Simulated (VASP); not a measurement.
# Ir (P6_3/mmc) in VASP: a series of runs, part 2 of 2

VASP 6.6.1.

### Step 3. Single point, r2SCAN

File POSCAR:

```
Ir
1.0
    2.7069930703      0.0000000000      0.0000000000
   -1.3534965352      2.3443247668      0.0000000000
    0.0000000000      0.0000000000      4.6098202425
Ir
2
Direct
    0.6666666667      0.3333333333      0.7500000000
    0.3333333333      0.6666666667      0.2500000000
```

File INCAR.step1:

```
ALGO = Normal ; EDIFF = 1E-4
ENCUT = 520 ; GGA = PE
ISMEAR = 0 ; LASPH = T
LCHARG = F ; LREAL = F
LWAVE = T ; NBANDS = 16
NELM = 80 ; PREC = Accurate
SIGMA = 0.15
```

File INCAR.step2:

```
ALGO = Normal ; EDIFF = 1E-6
ENCUT = 520 ; ISIF = 2
ISMEAR = 0 ; ISTART = 1
LASPH = T ; LCHARG = F
LMIXTAU = T ; LREAL = F
LWAVE = F ; METAGGA = R2SCAN
NBANDS = 16 ; NELM = 80
PREC = Accurate ; SIGMA = 0.15
```

File KPOINTS:

```
k-points
0
Gamma
  24 24 12
```

Potentials or basis: VASP PAW PBE potentials, release 64 (Ir).

Command:

```
cat potpaw_PBE.64/Ir/POTCAR > POTCAR
cp INCAR.step1 INCAR
mpirun -np 1 vasp_std > vasp.out
cp INCAR.step2 INCAR
mpirun -np 1 vasp_std > vasp.out
```

OUTCAR:

```text
EDIFF = 1E-6
   ENCUT = 520
   ISIF = 2
   ISMEAR = 0
   ISTART = 1
   LASPH = T
   LREAL = F
   METAGGA = R2SCAN
   NELM = 80
   PREC = Accurate

 ion  position               nearest neighbor table
   1  0.667  0.333  0.750-   2 2.78   2 2.78   2 2.78   2 2.78   2 2.78   2 2.78
   2  0.333  0.667  0.250-   1 2.78   1 2.78   1 2.78   1 2.78   1 2.78   1 2.78

  LATTYP: Found a hexagonal cell.
 ALAT       =     2.7069930703
 C/A-ratio  =     1.7029301970

  Lattice vectors:

 A1 = (   2.7069930703,   0.0000000000,   0.0000000000)
 A2 = (  -1.3534965352,   2.3443247668,   0.0000000000)
 A3 = (   0.0000000000,   0.0000000000,   4.6098202425)

Analysis of symmetry for initial positions (statically):
=====================================================================
 Subroutine PRICEL returns:
 Original cell was already a primitive cell.

 Routine SETGRP: Setting up the symmetry group for a
 hexagonal supercell.

 Subroutine GETGRP returns: Found 24 space group operations
 (whereof 12 operations were pure point group operations)
 out of a pool of 24 trial point group operations.

The static configuration has the point symmetry D_3d.
 The point group associated with its full space group is D_6h.

Analysis of symmetry for dynamics (positions and initial velocities):
=====================================================================
 Subroutine PRICEL returns:
 Original cell was already a primitive cell.

 Routine SETGRP: Setting up the symmetry group for a
 hexagonal supercell.

 Subroutine GETGRP returns: Found 24 space group operations
 (whereof 12 operations were pure point group operations)
 out of a pool of 24 trial point group operations.

The dynamic configuration has the point symmetry D_3d.
 The point group associated with its full space group is D_6h.

 Subroutine INISYM returns: Found 24 space group operations
 (whereof 12 operations are pure point group operations),
 and found     1 'primitive' translations

[... 112 lines left out ...]
   IMIX   =      4    mixing-type and parameters
     AMIX     =   0.40;   BMIX     =  1.00
     AMIX_MAG =   1.60;   BMIX_MAG =  1.00
  volume/ion in A,a.u.               =      14.63        98.71
  Fermi-wavevector in a.u.,A,eV,Ry     =   1.392417  2.631287 26.379323  1.938826
  Thomas-Fermi vector in A             =   2.516162
   LORBIT       =      0    0 simple, 1 ext, 2 COOP (PROOUT), +10 PAW based schemes
   METAGGA = R2SCAN    functional components
   LHFCALC =     F    Hartree Fock is set to
   AEXX    =    0.0000 exact exchange contribution
   IVDW    =     0    specifies the selected vdW correction
   LEPSILON=     F    determine dielectric tensor
   LRPA    =     F    only Hartree local field effects (RPA)
 non-spin polarized calculation
 Gauss-broadening in eV      SIGMA  =   0.15
  energy-cutoff  :      520.00
  volume of cell :       29.25
 maximum number of plane-waves:       815
 NGX is ok and might be reduce to    20

 number of electron      18.0000001 magnetization

 Free energy of the ion-electron system (eV)
  ---------------------------------------------------
  ext. energy  EPLUGINS =         0.00000000
  ---------------------------------------------------
  free energy    TOTEN  =      -104.50650462 eV

  energy without entropy =     -104.48002292  energy(sigma->0) =     -104.49326377

 E-fermi :   9.6643     XC(G=0): -15.1006

 val. band max:        9.6637628757   @ k =   0.2083   0.1667   0.1667
 cond. band min:       9.6667186665   @ k =   0.3333   0.3333   0.1667
 fundamental gap:      0.0029557908
 Fermi energy:         9.6643408109

 k-point     1 :       0.0000    0.0000    0.0000
  band No.  band energies     occupation
      1      -1.5585      2.00000
      2       1.4294      2.00000
      3       5.3671      2.00000
      4       5.9488      2.00000
      5       5.9488      2.00000
      6       6.4823      2.00000
[... 433 lines left out ...]
      3       2.8876      2.00000
      4       5.8941      2.00000
      5       6.0043      2.00000
      6       6.3936      2.00000
[... 8 lines left out ...]
     15      20.9986      0.00000
     16      22.5191      0.00000

 [... further k-points ...]

------------------------ aborting loop because EDIFF is reached ----------------------------------------

  FORCE on cell =-STRESS in cart. coord.  units (eV):
  Direction    XX          YY          ZZ          XY          YZ          ZX
  --------------------------------------------------------------------------------------
  -------------------------------------------------------------------------------------
  Total       -0.0456160     -0.0456160     -3.0647603      0.0000000      0.0000000     -0.0000000
  in kB       -2.4982668     -2.4982668   -167.8487780      0.0000000      0.0000000     -0.0000000
  external PRESSURE =     -57.6151038 kB  Pullay stress =       0.0000000 kB

 VOLUME and BASIS-vectors are now :
 -----------------------------------------------------------------------------
  energy-cutoff  :      520.00
  volume of cell :       29.25
      direct lattice vectors                 reciprocal lattice vectors
     2.706993070  0.000000000  0.000000000     0.369413580  0.213281030  0.000000000
    -1.353496535  2.344324767  0.000000000     0.000000000  0.426562059  0.000000000
     0.000000000  0.000000000  4.609820242     0.000000000  0.000000000  0.216928198

 POSITION                                       TOTAL-FORCE (eV/Angst)
 -----------------------------------------------------------------------------------
      1.35350      0.78144      3.45737        -0.000000      0.000000      0.000000
     -0.00000      1.56288      1.15246         0.000000     -0.000000      0.000000
 -----------------------------------------------------------------------------------
    total drift:                                0.000000     -0.000000     -0.000000

  FREE ENERGIE OF THE ION-ELECTRON SYSTEM (eV)
  ---------------------------------------------------
  free  energy   TOTEN  =      -104.5065046228 eV

  energy  without entropy=     -104.4800229210  energy(sigma->0) =     -104.49326377
```

OUTCAR.step1:

```text
EDIFF = 1E-4
   ENCUT = 520
   GGA = PE
   ISMEAR = 0
   LASPH = T
[... 680 lines left out ...]
 -----------------------------------------------------------------------------------
      1.35350      0.78144      3.45737         0.000000      0.000000      0.000000
     -0.00000      1.56288      1.15246        -0.000000      0.000000      0.000000
 -----------------------------------------------------------------------------------
    total drift:                                0.000000     -0.000000     -0.000000

  FREE ENERGIE OF THE ION-ELECTRON SYSTEM (eV)
  ---------------------------------------------------
  free  energy   TOTEN  =       -17.5133886741 eV

  energy  without entropy=      -17.4860915773  energy(sigma->0) =      -17.49974013
```

Wall time 14 min (1 thread of Intel Xeon 8259CL, shared host); peak memory 0.29 GiB.

Results:

```
Free energy            : -104.5065 eV
Pressure               : -5.8 GPa
Band gap on the k mesh : zero (bands 9 and 10 overlap by 3.56 eV)
```

Stress tensor (GPa, compression positive):
```
 -0.25   0.00   0.00
  0.00  -0.25   0.00
  0.00   0.00 -16.78
```

Levels at points of the mesh, in eV from the Fermi level:
```
           k point  band 7  band 8  band 9  band 10  band 11  band 12
(0.00, 0.00, 0.00)   -3.18   -1.89   -1.89    -1.10     0.35     0.35
(0.50, 0.00, 0.00)   -3.11    0.78    1.09     1.39     3.15     4.71
(0.00, 0.00, 0.50)   -3.74   -3.74   -0.39    -0.39    -0.39    -0.39
(0.50, 0.00, 0.50)   -0.81   -0.81    1.26     1.26     2.11     2.11
```

Caveat: the stress differs along the axes, from -17 to -0 GPa; the PAW data sets were made with another functional, which shifts forces and pressure a little; spin-orbit coupling is left out, which moves the levels of the heavy elements.
